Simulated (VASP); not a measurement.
# Si3Ge (R3m) in VASP: single point with r2SCAN

Aim: the single point of Si3Ge with r2SCAN.

All numbers are computed with VASP 6.6.1; they aren't measurements. Logs are shortened: lines on timing, memory, paths and dates and some standing lists are left out, and cuts for length are marked.

**1. The cell of the first run**

Symmetry: R3m, No. 160, trigonal system. The conventional cell has a = 4.036 Å, b = 4.036 Å, c = 19.761 Å, α = 90.00°, β = 90.00°, γ = 120.00°. Within 3.3 Å of Si (site symmetry 3m) lie 3 Si at 2.46 Å and 1 Ge at 2.50 Å. Si (site symmetry 3m) has 1 Si at 2.44 Å and 3 Ge at 2.48 Å within 3.2 Å. Within 3.2 Å of Si (site symmetry 3m) lie 4 Si at 2.44 to 2.46 Å. Ge (site symmetry 3m) has 4 Si at 2.48 to 2.50 Å within 3.3 Å.

**2. Single point, r2SCAN (strain +3.9%)**

File POSCAR:

```
Si3Ge
1.0
    2.0180276755      1.1651088217      6.5869971652
   -2.0180276755      1.1651088217      6.5869971652
    0.0000000000     -2.3302176434      6.5869971652
Si Ge
3 1
Direct
    1.0014592231      0.0014592231      0.0014592231
    0.4986061564      0.4986061564      0.4986061564
    0.3751685846      0.3751685846      0.3751685846
    0.8747660359      0.8747660359      0.8747660359
```

File INCAR.step1:

```
PREC = Accurate
ENCUT = 520
ISMEAR = 0
SIGMA = 0.01
LREAL = False
LASPH = True
NELM = 80
NBANDS = 21
GGA = PE
ALGO = Normal
EDIFF = 1E-4
LWAVE = True
LCHARG = False
```

File INCAR.step2:

```
PREC = Accurate
ENCUT = 520
EDIFF = 1E-7
ISMEAR = 0
SIGMA = 0.01
LREAL = False
LASPH = True
NELM = 80
ALGO = Normal
ISIF = 2
LWAVE = False
LCHARG = False
METAGGA = R2SCAN
LMIXTAU = True
NBANDS = 21
ISTART = 1
```

File KPOINTS:

```
regular mesh
0
Gamma
  8 8 8
```

Potentials or basis: VASP PAW PBE potentials, release 64 (Si, Ge_d).

The run is started by

```
$ cat potpaw_PBE.64/Si/POTCAR potpaw_PBE.64/Ge_d/POTCAR > POTCAR
$ cp INCAR.step1 INCAR
$ mpirun -np 1 vasp_std > vasp.out
$ cp INCAR.step2 INCAR
$ mpirun -np 1 vasp_std > vasp.out
```

OUTCAR:

```text
PREC = Accurate
   ENCUT = 520
   EDIFF = 1E-7
   ISMEAR = 0
   LREAL = False
   LASPH = True
   NELM = 80
   ISIF = 2
   METAGGA = R2SCAN
   ISTART = 1

 ion  position               nearest neighbor table
   1  0.001  0.001  0.001-   3 2.46   3 2.46   3 2.46   4 2.50
   2  0.499  0.499  0.499-   3 2.44   4 2.48   4 2.48   4 2.48
   3  0.375  0.375  0.375-   2 2.44   1 2.46   1 2.46   1 2.46
   4  0.875  0.875  0.875-   2 2.48   2 2.48   2 2.48   1 2.50

  LATTYP: Found a trigonal (rhomboedric) cell.
 ALAT       =     6.9870198168
 COS(alpha) =     0.8331599615

  Lattice vectors:

 A1 = (   2.0180276755,   1.1651088217,   6.5869971652)
 A2 = (  -2.0180276755,   1.1651088217,   6.5869971652)
 A3 = (   0.0000000000,  -2.3302176434,   6.5869971652)

Analysis of symmetry for initial positions (statically):
=====================================================================
 Subroutine PRICEL returns:
 Original cell was already a primitive cell.

 Routine SETGRP: Setting up the symmetry group for a
 trigonal (rhombohedral) supercell.

 Subroutine GETGRP returns: Found  6 space group operations
 (whereof  6 operations were pure point group operations)
 out of a pool of 12 trial point group operations.

The static configuration has the point symmetry C_3v.

Analysis of symmetry for dynamics (positions and initial velocities):
=====================================================================
 Subroutine PRICEL returns:
 Original cell was already a primitive cell.

 Routine SETGRP: Setting up the symmetry group for a
 trigonal (rhombohedral) supercell.

 Subroutine GETGRP returns: Found  6 space group operations
 (whereof  6 operations were pure point group operations)
 out of a pool of 12 trial point group operations.

The dynamic configuration has the point symmetry C_3v.

 Subroutine INISYM returns: Found  6 space group operations
 (whereof  6 operations are pure point group operations),
 and found     1 'primitive' translations

----------------------------------------------------------------------------------------

                                     Primitive cell

  volume of cell :      92.9249

  direct lattice vectors                    reciprocal lattice vectors
     2.018027675  1.165108822  6.586997165     0.247766671  0.143048154  0.050604748
    -2.018027675  1.165108822  6.586997165    -0.247766671  0.143048154  0.050604748
     0.000000000 -2.330217643  6.586997165     0.000000000 -0.286096309  0.050604748

  length of vectors
     6.987019817  6.987019817  6.987019817     0.290537327  0.290537327  0.290537327

  position of ions in fractional coordinates (direct lattice)
     0.001459223  0.001459223  0.001459223
     0.498606156  0.498606156  0.498606156
     0.375168585  0.375168585  0.375168585
     0.874766036  0.874766036  0.874766036

  ion indices of the primitive-cell ions
   primitive index   ion index
                 1           1
                 2           2
                 3           3
                 4           4

----------------------------------------------------------------------------------------

 KPOINTS: regular mesh

Automatic generation of k-mesh.
 Grid dimensions read from file:
 generate k-points for:    8    8    8

 Generating k-lattice:

  Cartesian coordinates                     Fractional coordinates (reciprocal lattice)
     0.030970834  0.017881019  0.006325594     0.125000000 -0.000000000  0.000000000
    -0.030970834  0.017881019  0.006325594    -0.000000000  0.125000000  0.000000000
     0.000000000 -0.035762039  0.006325594     0.000000000  0.000000000  0.125000000

  Length of vectors
     0.036317166  0.036317166  0.036317166

  Shift w.r.t. Gamma in fractional coordinates (k-lattice)
     0.000000000  0.000000000  0.000000000

 Subroutine IBZKPT returns following result:
 ===========================================

 Found     65 irreducible k-points:

 Following reciprocal coordinates:
            Coordinates               Weight
  0.000000  0.000000  0.000000      1.000000
  0.125000 -0.000000  0.000000      6.000000
  0.250000 -0.000000  0.000000      6.000000
  0.375000 -0.000000  0.000000      6.000000
  0.500000 -0.000000  0.000000      3.000000
  0.125000  0.125000  0.000000      6.000000
[... 16 lines left out ...]
  0.250000  0.125000  0.125000      6.000000
  0.375000  0.125000  0.125000      6.000000
 [... further k-points ...]
   k-points           NKPTS =     65   k-points in BZ     NKDIM =     65   number of bands    NBANDS=     21
   number of dos      NEDOS =    301   number of ions     NIONS =      4
   total plane-waves  NPLWV = 157464
   dimension x,y,z NGX =    54 NGY =   54 NGZ =   54
   dimension x,y,z NGXF=   108 NGYF=  108 NGZF=  108
   ions per type =               3   1
   NGX,Y,Z   is equivalent  to a cutoff of  12.85, 12.85, 12.85 a.u.
   NGXF,Y,Z  is equivalent  to a cutoff of  25.70, 25.70, 25.70 a.u.
 SYSTEM =  unknown system
   PREC   = accura    normal or accurate (medium, high low for compatibility)
   ISTART =      1    job   : 0-new  1-cont  2-samecut
   ICHARG =      0    charge: 1-file 2-atom 10-const
   ISPIN  =      1    spin polarized calculation?
   LNONCOLLINEAR =      F non collinear calculations
   LSORBIT =      F    spin-orbit coupling
   LASPH  =      T    aspherical Exc in radial PAW
   ENCUT  =  520.0 eV  38.22 Ry    6.18 a.u.  12.99 12.99 12.99*2*pi/ulx,y,z
   NELM   =     80;   NELMIN=  2; NELMDL=  0     # of ELM steps
   EDIFF  = 0.1E-06   stopping-criterion for ELM
   LREAL  =      F    real-space projection
   EDIFFG = 0.1E-05   stopping-criterion for IOM
   NSW    =      0    number of steps for IOM
   IBRION =     -1    ionic relax: 0-MD 1-quasi-New 2-CG
   NFREE  =      0    steps in history (QN), initial steepest desc. (CG)
   ISIF   =      2    stress and relaxation
   ISYM   =      2    0-nonsym 1-usesym 2-fastsym
   POTIM  = 0.5000    time-step for ionic-motion
   TEBEG  =    0.0;   TEEND  =   0.0 temperature during run
   PSTRESS=    0.0 pullay stress
   NELECT =      26.0000    total number of electrons
   NUPDOWN=      -1.0000    fix difference up-down
   EMIN   =  10.00;   EMAX   =-10.00  energy-range for DOS
   EFERMI =   0.00;   METHOD = LEGACY
   ISMEAR =     0;   SIGMA  =   0.01  broadening in eV -4-tet -1-fermi 0-gaus
   EFERMI_NEDOS =   21; number of points for ismear=-14 and -15
   IALGO  =     38    algorithm
   IMIX   =      4    mixing-type and parameters
     AMIX     =   0.40;   BMIX     =  1.00
     AMIX_MAG =   1.60;   BMIX_MAG =  1.00
  volume/ion in A,a.u.               =      23.23       156.77
  Fermi-wavevector in a.u.,A,eV,Ry     =   1.070751  2.023426 15.599185  1.146508
  Thomas-Fermi vector in A             =   2.206471
   LORBIT       =      0    0 simple, 1 ext, 2 COOP (PROOUT), +10 PAW based schemes
   METAGGA = R2SCAN    functional components
   LHFCALC =     F    Hartree Fock is set to
   AEXX    =    0.0000 exact exchange contribution
   IVDW    =     0    specifies the selected vdW correction
   LEPSILON=     F    determine dielectric tensor
   LRPA    =     F    only Hartree local field effects (RPA)
 non-spin polarized calculation
 Gauss-broadening in eV      SIGMA  =   0.01
  energy-cutoff  :      520.00
  volume of cell :       92.92
 maximum number of plane-waves:      2547
 NGX is ok and might be reduce to    54
   NGX = 25   NGY = 25   NGZ = 25

 number of electron      25.9999995 magnetization

 Free energy of the ion-electron system (eV)
  ---------------------------------------------------
  ext. energy  EPLUGINS =         0.00000000
  ---------------------------------------------------
  free energy    TOTEN  =       -39.86966720 eV

  energy without entropy =      -39.86966720  energy(sigma->0) =      -39.86966720

 E-fermi :   4.4869     XC(G=0):  -9.6280

 val. band max:        4.3884314902   @ k =   0.0000   0.0000   0.0000
 cond. band min:       5.2456521876   @ k =   0.5000   0.5000   0.0000
 fundamental gap:      0.8572206974
 Fermi energy:         4.4868674142

 k-point     1 :       0.0000    0.0000    0.0000
  band No.  band energies     occupation
      1     -20.4520      2.00000
      2     -20.4497      2.00000
      3     -20.4497      2.00000
      4     -20.4269      2.00000
      5     -20.4269      2.00000
      6      -7.5745      2.00000
[... 13 lines left out ...]
     20       8.0751      0.00000
     21      12.1305      0.00000

 k-point     2 :       0.1250   -0.0000    0.0000
  band No.  band energies     occupation
      1     -20.4518      2.00000
      2     -20.4496      2.00000
      3     -20.4490      2.00000
      4     -20.4272      2.00000
      5     -20.4266      2.00000
      6      -7.4003      2.00000
[... 13 lines left out ...]
     20       8.6426      0.00000
     21      11.8426      0.00000

 k-point     3 :       0.2500   -0.0000    0.0000
  band No.  band energies     occupation
      1     -20.4521      2.00000
      2     -20.4486      2.00000
      3     -20.4474      2.00000
      4     -20.4277      2.00000
      5     -20.4259      2.00000
      6      -6.8877      2.00000
[... 13 lines left out ...]
     20       9.9972      0.00000
     21      11.2199      0.00000
[... 457 lines left out ...]
 k-point    23 :       0.2500    0.1250    0.1250
  band No.  band energies     occupation
      1     -20.4518      2.00000
      2     -20.4496      2.00000
      3     -20.4490      2.00000
      4     -20.4272      2.00000
      5     -20.4267      2.00000
      6      -7.3233      2.00000
[... 13 lines left out ...]
     20       8.5739      0.00000
     21      11.4288      0.00000

 k-point    24 :       0.3750    0.1250    0.1250
  band No.  band energies     occupation
      1     -20.4521      2.00000
      2     -20.4486      2.00000
      3     -20.4474      2.00000
      4     -20.4277      2.00000
      5     -20.4259      2.00000
      6      -6.7782      2.00000
[... 13 lines left out ...]
     20       9.8014      0.00000
     21      10.9446      0.00000

 [... further k-points ...]

------------------------ aborting loop because EDIFF is reached ----------------------------------------

  FORCE on cell =-STRESS in cart. coord.  units (eV):
  Direction    XX          YY          ZZ          XY          YZ          ZX
  --------------------------------------------------------------------------------------
  -------------------------------------------------------------------------------------
  Total       -4.7362543     -4.7362543     -4.7198024      0.0000000     -0.0000000      0.0000000
  in kB      -81.6607305    -81.6607305    -81.3770734      0.0000000     -0.0000000      0.0000000
  external PRESSURE =     -81.5661781 kB  Pullay stress =       0.0000000 kB

 VOLUME and BASIS-vectors are now :
 -----------------------------------------------------------------------------
  energy-cutoff  :      520.00
  volume of cell :       92.92
      direct lattice vectors                 reciprocal lattice vectors
     2.018027675  1.165108822  6.586997165     0.247766671  0.143048154  0.050604748
    -2.018027675  1.165108822  6.586997165    -0.247766671  0.143048154  0.050604748
     0.000000000 -2.330217643  6.586997165     0.000000000 -0.286096309  0.050604748

 POSITION                                       TOTAL-FORCE (eV/Angst)
 -----------------------------------------------------------------------------------
      0.00000      0.00000      0.02884         0.000000      0.000000      0.000625
      0.00000      0.00000      9.85295         0.000000     -0.000000     -0.015950
      0.00000      0.00000      7.41370         0.000000      0.000000      0.006107
      0.00000      0.00000     17.28624         0.000000     -0.000000      0.009218
 -----------------------------------------------------------------------------------
    total drift:                                0.000000     -0.000000      0.003789

  FREE ENERGIE OF THE ION-ELECTRON SYSTEM (eV)
  ---------------------------------------------------
  free  energy   TOTEN  =       -39.8696671978 eV

  energy  without entropy=      -39.8696671978  energy(sigma->0) =      -39.86966720
```

Wall time 22 min (1 thread of AMD EPYC 7R13 (Zen 3), shared host); peak memory 0.47 GiB.

What came out:

| Quantity | Value |
| --- | --- |
| Free energy | -39.8697 eV |
| Pressure | -8.2 GPa |
| Largest force | 0.016 eV/Å |
| Band gap on the k mesh | 0.86 eV (least direct gap 1.00 eV) |

Forces in eV/Å, atoms in the order of the input:
```
Si   0.000  0.000  0.001
Si   0.000  0.000 -0.016
Si   0.000  0.000  0.006
Ge   0.000  0.000  0.009
```

Caveat: the cell differs from its parent crystal (strain +3.9%); the cell stands under tension; the PAW data sets were made with another functional, which shifts forces and pressure a little. A k mesh can miss the band edges.
